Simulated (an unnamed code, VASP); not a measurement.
**KBr in VASP and in the unnamed code**

The input INCAR:

```
ALGO = Normal
EDIFF = 1E-6
ENCUT = 520
GGA = CA
ISIF = 2
ISMEAR = 0
LASPH = True
LCHARG = False
LREAL = False
LWAVE = False
NBANDS = 24
NELM = 60
PREC = Accurate
SIGMA = 0.05
```

The input KPOINTS:

```
k-points
0
Gamma
  6 6 4
```

The input POSCAR:

```
KBr
1.0
    3.7660509792      0.0000000000      0.0000000000
    0.0000000000      3.7660509792      0.0000000000
    0.0000000000      0.0000000000      7.5321019583
K Br
2 2
Direct
    0.0000000000      0.0000000000      0.0000000000
    0.0000000000      0.0000000000      0.5000000000
    0.3836557226      0.5000000000      0.2500000000
    0.6163442774      0.5000000000      0.7500000000
```

Input for the unnamed code:

```yaml
crystal:
  lattice:
    - [3.7660509792, 0.0, 0.0]
    - [0.0, 3.7660509792, 0.0]
    - [0.0, 0.0, 7.5321019583]
  atoms:
    - { symbol: K, position: [0.0, 0.0, 0.0] }
    - { symbol: K, position: [0.0, 0.0, 0.5] }
    - { symbol: Br, position: [0.3836557226, 0.5, 0.25] }
    - { symbol: Br, position: [0.6163442774, 0.5, 0.75] }
basis:
  ecutwfc: 420
kpoints:
  mp_grid: { grid: [6, 6, 4] }
hamiltonian:
  xc: lda
scf:
  occupations: { method: gaussian, width: 0.05 }
output:
  forces: true
  stress: true
  eigenvalues: true
```

Change from the starting cell: mode 4 frozen in at -0.446 Å, equal normal strain along x, y and z -0.0167.

Alike in both runs: task single point; functional LDA; k mesh 6 × 6 × 4; occupations gaussian, width 0.05 eV; no spin polarisation.

|  | VASP | unnamed code |
| --- | --- | --- |
| version | VASP 6.6.1 | unnamed code |
| potentials or method | VASP PAW LDA potentials, release 64 (K_sv, Br) | scalar-relativistic, plane waves, PAW |
| plane-wave cutoff (eV) | 520 | 420 |
| valence electrons in the cell | 32 | 32 |

```csv
,VASP,unnamed code,unnamed code less VASP
gap on the k mesh at the Fermi level (eV),4.22,4.21,-0.010
least direct gap on the mesh (eV),4.43,4.42,-0.011
pressure (GPa),3.4,3.2,-0.17
"traceless stress, the component that is largest in VASP (GPa)",-0.83,-0.79,+0.039
rms of the force components (eV/Å),0.260,0.253,-0.0076
```

LDA's correlation is that of Perdew and Zunger in VASP and of Perdew and Wang (1992) in the unnamed code. Atom by atom the forces differ by 0.008 eV/Å (rms over components).

Time and hardware:

|  | VASP | unnamed code |
| --- | --- | --- |
| wall time | not given | 5.3 s |
| run on | 1 core | 1 thread |
| processor | Intel Xeon 8259CL | Arm Neoverse V1 |
| launch command | `mpirun -np 1 vasp_std > vasp.out` | `dft run input.yaml --threads 1 --pin off --max-ram 2048MiB --backend cpu --events-out ev --progress --plain --runs-dir out` |

Each run was timed once on a shared host, so it is rough. A run may also have computed things that aren't shown. The unnamed code was a development build. These times show the scale of the cost.
